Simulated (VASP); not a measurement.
Here is a VASP 6.6.1 calculation.

File INCAR:

```
SYSTEM = C
PREC = Accurate
ENCUT = 600
EDIFF = 1E-6
ISMEAR = 0
SIGMA = 0.02
LREAL = .FALSE.
LASPH = .TRUE.
NELM = 120
ALGO = Normal
ISIF = 2
LWAVE = .FALSE.
LCHARG = .FALSE.
NBANDS = 11
GGA_COMPAT = .FALSE.
```

File KPOINTS:

```
Automatic mesh
0
G
  12 12 12
  0 0 0
```

File POSCAR:

```
C
1.0
    0.0000000000      1.8005024745      1.8005024745
    1.8005024745      0.0000000000      1.8005024745
    1.8005024745      1.8005024745      0.0000000000
C
2
Direct
    0.0000000000      0.0000000000      0.0000000000
    0.2500000000      0.2500000000      0.2500000000
```

Potentials or basis: VASP PAW LDA potentials, release 64 (C).

Run with:

```sh
$ cat potpaw_LDA.64/C/POTCAR > POTCAR
$ mpirun -np 1 vasp_std > vasp.out
```

(1) Estimate the band gap on the k mesh.

(2) Estimate the pressure.

Results:

(1) 4.05 eV (least direct gap 5.46 eV).

(2) -23.8 GPa.

Caveat: the cell stands under tension.

The LDA single point behind this (2 atoms in its input) took 6.6 s of wall time on one MPI rank of Intel Xeon 8481C. The host was shared, so the time is rough.
